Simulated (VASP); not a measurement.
Al, 1 atom in the cell. The typed cell holds 1 atom: a = 2.864 Å, b = 2.863 Å, c = 2.863 Å, α = 120.76°, β = 88.70°, γ = 120.74°. 

- Program: VASP 6.6.1
- Task: single point
- Functional: HSE06
- Potentials or basis: VASP PAW PBE potentials, release 64 (Al)
- Cutoff: 520 eV
- k mesh: 6 × 6 × 6
- Occupations: fermi-dirac, width 0.05 eV
- Spin: no spin polarisation
- Dipole correction: no
- Grid for exact exchange (PRECFOCK): Normal
- Further INCAR settings: ALGO = Normal; EDIFF = 1e-07; NBANDS = 8
- Share of exact exchange: 0.25
- Screening parameter: 0.2079 1/Å

Potentials or basis: VASP PAW PBE potentials, release 64 (Al).

Launch:

```sh
$ cat potpaw_PBE.64/Al/POTCAR > POTCAR
$ cp INCAR.step1 INCAR
$ mpirun -np 1 vasp_std > vasp.out
$ cp INCAR.step2 INCAR
$ mpirun -np 1 vasp_std > vasp.out
```

Hardware: 1 thread of Intel(R) Xeon(R) Platinum 8259CL CPU @ 2.50GHz (Skylake/Cascade Lake), with other jobs on the host.

Task: How long does it take, and how much memory?

Result: Run time: 4.4 min on 1 thread of Intel(R) Xeon(R) Platinum 8259CL CPU @ 2.50GHz (Skylake/Cascade Lake), on a shared host, peak memory 0.23 GiB. Counts: k points 68.
